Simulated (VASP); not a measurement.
# TaN (Fm-3m) in VASP: single point with r2SCAN+U

Aim: the single point of TaN with r2SCAN+U.

Everything below comes from runs of VASP 6.6.1. Logs are shortened: lines on timing, memory, paths and dates and some standing lists are left out, and cuts for length are marked.

## Step 1: The cell of the first run

Symmetry: Fm-3m, No. 225, cubic system. The conventional cell has a = 4.358 Å, b = 4.358 Å, c = 4.358 Å, α = 90.00°, β = 90.00°, γ = 90.00°. Ta (site symmetry m-3m) has 6 N at 2.18 Å within 2.9 Å. Within 2.9 Å of N (site symmetry m-3m) lie 6 Ta at 2.18 Å.

## Step 2: Single point, r2SCAN+U

POSCAR

```
TaN
1.0
    0.0000000000      2.1790013100      2.1790013100
    2.1790013100      0.0000000000      2.1790013100
    2.1790013100      2.1790013100      0.0000000000
Ta N
1 1
Direct
    0.5000000000      0.5000000000      0.5000000000
    0.0000000000      0.0000000000      0.0000000000
```

INCAR.step1

```
SYSTEM = TaN
ALGO = Normal
EDIFF = 1E-5
ENCUT = 660
GGA = PE
GGA_COMPAT = .False.
ISMEAR = 0
LASPH = .True.
LCHARG = .False.
LDAU = .True.
LDAUJ = 0 0
LDAUL = 2 -1
LDAUTYPE = 2
LDAUU = 3 0
LMAXMIX = 4
LREAL = .False.
LWAVE = .True.
NBANDS = 15
NELM = 200
PREC = Accurate
SIGMA = 0.05
```

INCAR.step2

```
SYSTEM = TaN
ALGO = Normal
EDIFF = 1E-6
ENCUT = 660
GGA_COMPAT = .False.
ISIF = 2
ISMEAR = 0
ISTART = 1
LASPH = .True.
LCHARG = .False.
LDAU = .True.
LDAUJ = 0 0
LDAUL = 2 -1
LDAUPRINT = 1
LDAUTYPE = 2
LDAUU = 3 0
LMAXMIX = 4
LMIXTAU = .True.
LREAL = .False.
LWAVE = .False.
METAGGA = R2SCAN
NBANDS = 15
NELM = 200
PREC = Accurate
SIGMA = 0.05
```

KPOINTS

```
k-points
0
Gamma
  7 7 7
  0 0 0
```

Potentials or basis: VASP PAW PBE potentials, release 64 (Ta_pv, N).

Started as:

```bash
cat potpaw_PBE.64/Ta_pv/POTCAR potpaw_PBE.64/N/POTCAR > POTCAR
cp INCAR.step1 INCAR
mpirun -np 1 vasp_std > vasp.out
cp INCAR.step2 INCAR
mpirun -np 1 vasp_std > vasp.out
```

OUTCAR:

```text
SYSTEM = TaN
   EDIFF = 1E-6
   ENCUT = 660
   ISIF = 2
   ISMEAR = 0
   ISTART = 1
   LASPH = .True.
   LREAL = .False.
   METAGGA = R2SCAN
   NELM = 200
   PREC = Accurate

 ion  position               nearest neighbor table
   1  0.500  0.500  0.500-   2 2.18   2 2.18   2 2.18   2 2.18   2 2.18   2 2.18
   2  0.000  0.000  0.000-   1 2.18   1 2.18   1 2.18   1 2.18   1 2.18   1 2.18

  LATTYP: Found a face centered cubic cell.
 ALAT       =     4.3580026200

  Lattice vectors:

 A1 = (   0.0000000000,   2.1790013100,   2.1790013100)
 A2 = (   2.1790013100,   0.0000000000,   2.1790013100)
 A3 = (   2.1790013100,   2.1790013100,   0.0000000000)

Analysis of symmetry for initial positions (statically):
=====================================================================
 Subroutine PRICEL returns:
 Original cell was already a primitive cell.

 Routine SETGRP: Setting up the symmetry group for a
 face centered cubic supercell.

 Subroutine GETGRP returns: Found 48 space group operations
 (whereof 48 operations were pure point group operations)
 out of a pool of 48 trial point group operations.

The static configuration has the point symmetry O_h .

Analysis of symmetry for dynamics (positions and initial velocities):
=====================================================================
 Subroutine PRICEL returns:
 Original cell was already a primitive cell.

 Routine SETGRP: Setting up the symmetry group for a
 face centered cubic supercell.

 Subroutine GETGRP returns: Found 48 space group operations
 (whereof 48 operations were pure point group operations)
 out of a pool of 48 trial point group operations.

The dynamic configuration has the point symmetry O_h .

 Subroutine INISYM returns: Found 48 space group operations
 (whereof 48 operations are pure point group operations),
 and found     1 'primitive' translations

----------------------------------------------------------------------------------------

                                     Primitive cell

  volume of cell :      20.6920

  direct lattice vectors                    reciprocal lattice vectors
     0.000000000  2.179001310  2.179001310    -0.229462918  0.229462918  0.229462918
     2.179001310  0.000000000  2.179001310     0.229462918 -0.229462918  0.229462918
     2.179001310  2.179001310  0.000000000     0.229462918  0.229462918 -0.229462918

  length of vectors
     3.081573205  3.081573205  3.081573205     0.397441433  0.397441433  0.397441433

  position of ions in fractional coordinates (direct lattice)
     0.500000000  0.500000000  0.500000000
     0.000000000  0.000000000  0.000000000

  ion indices of the primitive-cell ions
   primitive index   ion index
                 1           1
                 2           2

----------------------------------------------------------------------------------------

 KPOINTS: k-points

Automatic generation of k-mesh.
 Grid dimensions read from file:
 generate k-points for:    7    7    7

 Generating k-lattice:

  Cartesian coordinates                     Fractional coordinates (reciprocal lattice)
    -0.032780417  0.032780417  0.032780417     0.142857143  0.000000000  0.000000000
     0.032780417 -0.032780417  0.032780417     0.000000000  0.142857143  0.000000000
     0.032780417  0.032780417 -0.032780417     0.000000000  0.000000000  0.142857143

  Length of vectors
     0.056777348  0.056777348  0.056777348

  Shift w.r.t. Gamma in fractional coordinates (k-lattice)
     0.000000000  0.000000000  0.000000000

 Subroutine IBZKPT returns following result:
[... 42 lines left out ...]
   ENCUT  =  660.0 eV  48.51 Ry    6.96 a.u.   6.46  6.46  6.46*2*pi/ulx,y,z
   NELM   =    200;   NELMIN=  2; NELMDL=  0     # of ELM steps
   EDIFF  = 0.1E-05   stopping-criterion for ELM
   LREAL  =      F    real-space projection
   EDIFFG = 0.1E-04   stopping-criterion for IOM
   NSW    =      0    number of steps for IOM
   IBRION =     -1    ionic relax: 0-MD 1-quasi-New 2-CG
   NFREE  =      0    steps in history (QN), initial steepest desc. (CG)
   ISIF   =      2    stress and relaxation
   ISYM   =      2    0-nonsym 1-usesym 2-fastsym
   POTIM  = 0.5000    time-step for ionic-motion
   TEBEG  =    0.0;   TEEND  =   0.0 temperature during run
   PSTRESS=    0.0 pullay stress
   NELECT =      16.0000    total number of electrons
   NUPDOWN=      -1.0000    fix difference up-down
   EMIN   =  10.00;   EMAX   =-10.00  energy-range for DOS
   EFERMI =   0.00;   METHOD = LEGACY
   ISMEAR =     0;   SIGMA  =   0.05  broadening in eV -4-tet -1-fermi 0-gaus
   EFERMI_NEDOS =   21; number of points for ismear=-14 and -15
   IALGO  =     38    algorithm
   IMIX   =      4    mixing-type and parameters
     AMIX     =   0.40;   BMIX     =  1.00
     AMIX_MAG =   1.60;   BMIX_MAG =  1.00
  volume/ion in A,a.u.               =      10.35        69.82
  Fermi-wavevector in a.u.,A,eV,Ry     =   1.502614  2.839528 30.719885  2.257848
  Thomas-Fermi vector in A             =   2.613831
   LORBIT       =      0    0 simple, 1 ext, 2 COOP (PROOUT), +10 PAW based schemes
 LDA+U is selected, type is set to LDAUTYPE =  2
   angular momentum for each species LDAUL =     2   -1
   U (eV)           for each species LDAUU =   3.0  0.0
   J (eV)           for each species LDAUJ =   0.0  0.0
   METAGGA = R2SCAN    functional components
   LHFCALC =     F    Hartree Fock is set to
   AEXX    =    0.0000 exact exchange contribution
   IVDW    =     0    specifies the selected vdW correction
   LEPSILON=     F    determine dielectric tensor
   LRPA    =     F    only Hartree local field effects (RPA)
 non-spin polarized calculation
 Gauss-broadening in eV      SIGMA  =   0.05
  energy-cutoff  :      660.00
  volume of cell :       20.69
 maximum number of plane-waves:       821
 NGX is ok and might be reduce to    28

atom =   1  type =  1  l = 2

 onsite density matrix

spin component  1

  0.2665  0.0000  0.0000  0.0000  0.0000
  0.0000  0.2665  0.0000 -0.0000  0.0000
  0.0000  0.0000  0.2059 -0.0000  0.0000
  0.0000 -0.0000 -0.0000  0.2665  0.0000
  0.0000  0.0000  0.0000  0.0000  0.2059

spin component  2

  0.2665  0.0000  0.0000  0.0000  0.0000
  0.0000  0.2665  0.0000 -0.0000  0.0000
  0.0000  0.0000  0.2059 -0.0000  0.0000
  0.0000 -0.0000 -0.0000  0.2665  0.0000
  0.0000  0.0000  0.0000  0.0000  0.2059

 occupancies and eigenvectors

  o =  0.2059  v =  0.0000  0.0000  0.0098  0.0000 -1.0000  0.0000  0.0000  0.0000  0.0000  0.0000      0.0000  0.0000  0.0000  0.0000  0.0000  0.0000  0.0000  0.0000  0.0000  0.0000
  o =  0.2059  v =  0.0000  0.0000  0.0000  0.0000  0.0000  0.0000  0.0000  0.0098  0.0000 -1.0000      0.0000  0.0000  0.0000  0.0000  0.0000  0.0000  0.0000  0.0000  0.0000  0.0000
  o =  0.2059  v =  0.0000  0.0000  0.0000  0.0000  0.0000  0.0000  0.0000 -1.0000 -0.0000 -0.0098      0.0000  0.0000  0.0000  0.0000  0.0000  0.0000  0.0000  0.0000  0.0000  0.0000
  o =  0.2059  v =  0.0000  0.0000 -1.0000 -0.0000 -0.0098  0.0000  0.0000  0.0000  0.0000  0.0000      0.0000  0.0000  0.0000  0.0000  0.0000  0.0000  0.0000  0.0000  0.0000  0.0000
  o =  0.2665  v =  0.0000  1.0000  0.0000  0.0085  0.0000  0.0000  0.0000  0.0000  0.0000  0.0000      0.0000  0.0000  0.0000  0.0000  0.0000  0.0000  0.0000  0.0000  0.0000  0.0000
  o =  0.2665  v =  0.0000  0.0000  0.0000  0.0000  0.0000  0.0000  1.0000  0.0000  0.0085  0.0000      0.0000  0.0000  0.0000  0.0000  0.0000  0.0000  0.0000  0.0000  0.0000  0.0000
  o =  0.2665  v =  0.0000  0.0085  0.0000 -1.0000 -0.0000  0.0000  0.0000  0.0000  0.0000  0.0000      0.0000  0.0000  0.0000  0.0000  0.0000  0.0000  0.0000  0.0000  0.0000  0.0000
  o =  0.2665  v =  0.0000  0.0000  0.0000  0.0000  0.0000  0.0000  0.0085  0.0000 -1.0000 -0.0000      0.0000  0.0000  0.0000  0.0000  0.0000  0.0000  0.0000  0.0000  0.0000  0.0000
  o =  0.2665  v =  1.0000  0.0000  0.0000  0.0000  0.0000  0.0000  0.0000  0.0000  0.0000  0.0000      0.0000  0.0000  0.0000  0.0000  0.0000  0.0000  0.0000  0.0000  0.0000  0.0000
  o =  0.2665  v =  0.0000  0.0000  0.0000  0.0000  0.0000  1.0000  0.0000  0.0000  0.0000  0.0000      0.0000  0.0000  0.0000  0.0000  0.0000  0.0000  0.0000  0.0000  0.0000  0.0000

 number of electron      16.0000001 magnetization

 Free energy of the ion-electron system (eV)
  ---------------------------------------------------
  ext. energy  EPLUGINS =         0.00000000
  ---------------------------------------------------
  free energy    TOTEN  =       -56.84158048 eV

  energy without entropy =      -56.84088617  energy(sigma->0) =      -56.84123333

 E-fermi :  10.3480     XC(G=0): -14.6662

 val. band max:       10.2038348178   @ k =  -0.2857   0.1429   0.0000
 cond. band min:      10.3890769468   @ k =   0.2857   0.0000   0.0000
 fundamental gap:      0.1852421289
 Fermi energy:        10.3480486571

 k-point     1 :       0.0000    0.0000    0.0000
  band No.  band energies     occupation
      1     -27.4736      2.00000
      2     -27.4736      2.00000
      3     -27.4736      2.00000
      4     -10.1688      2.00000
      5       5.9180      2.00000
      6       5.9180      2.00000
      7       5.9180      2.00000
      8       8.1083      2.00000
      9       8.1083      2.00000
     10       8.1083      2.00000
     11      10.6829      0.00000
     12      10.6829      0.00000
     13      11.9883      0.00000
     14      19.0319      0.00000
[... 329 lines left out ...]
      2     -28.0373      2.00000
      3     -27.7509      2.00000
      4      -8.0029      2.00000
      5       1.7425      2.00000
      6       2.7465      2.00000
      7       3.0251      2.00000
      8       9.2881      2.00000
      9      10.9891      0.00000
     10      13.8339      0.00000
     11      15.1160      0.00000
     12      15.8085      0.00000
     13      19.0228      0.00000
     14      20.8688      0.00000
     15      22.1455      0.00000

------------------------ aborting loop because EDIFF is reached ----------------------------------------

  FORCE on cell =-STRESS in cart. coord.  units (eV):
  Direction    XX          YY          ZZ          XY          YZ          ZX
  --------------------------------------------------------------------------------------
  -------------------------------------------------------------------------------------
  Total        2.7657497      2.7657497      2.7657497      0.0000000     -0.0000000      0.0000000
  in kB      214.1514312    214.1514312    214.1514312      0.0000000     -0.0000000      0.0000000
  external PRESSURE =     214.1514312 kB  Pullay stress =       0.0000000 kB

 VOLUME and BASIS-vectors are now :
 -----------------------------------------------------------------------------
  energy-cutoff  :      660.00
  volume of cell :       20.69
      direct lattice vectors                 reciprocal lattice vectors
     0.000000000  2.179001310  2.179001310    -0.229462918  0.229462918  0.229462918
     2.179001310  0.000000000  2.179001310     0.229462918 -0.229462918  0.229462918
     2.179001310  2.179001310  0.000000000     0.229462918  0.229462918 -0.229462918

 POSITION                                       TOTAL-FORCE (eV/Angst)
 -----------------------------------------------------------------------------------
      2.17900      2.17900      2.17900        -0.000000     -0.000000     -0.000000
      0.00000      0.00000      0.00000         0.000000      0.000000      0.000000
 -----------------------------------------------------------------------------------
    total drift:                                0.000000      0.000000      0.000000

  FREE ENERGIE OF THE ION-ELECTRON SYSTEM (eV)
  ---------------------------------------------------
  free  energy   TOTEN  =       -56.8415804808 eV

  energy  without entropy=      -56.8408861702  energy(sigma->0) =      -56.84123333
```

It took 54 s on 1 thread of Intel Xeon 8481C, shared host; peak memory 0.17 GiB.

Results:

```yaml
Free_energy: -56.8416 eV
Pressure: 21.4 GPa
Band_gap_on_the_k_mesh: zero (bands 8 and 9 overlap by 3.56 eV)
```

Levels at points of the mesh, in eV from the Fermi level:
```tsv
k point	band 6	band 7	band 8	band 9	band 10	band 11
(0.00, 0.00, 0.00)	-4.43	-4.43	-2.24	-2.24	-2.24	0.33
```

Eigenvalues of the final occupation matrices:
```csv
site,spin,trace,eigenvalues
site 1 d,1,1.21,0.21 0.21 0.27 0.27 0.27
site 1 d,2,1.21,0.21 0.21 0.27 0.27 0.27
```

Caveat: the cell stands under pressure; the PAW data sets were made with another functional, which shifts forces and pressure a little; spin-orbit coupling is left out, which moves the levels of the heavy elements; U without spin polarisation on a metal has little footing.

The gap in the log of VASP goes by the Fermi energy; the results here count the filled bands.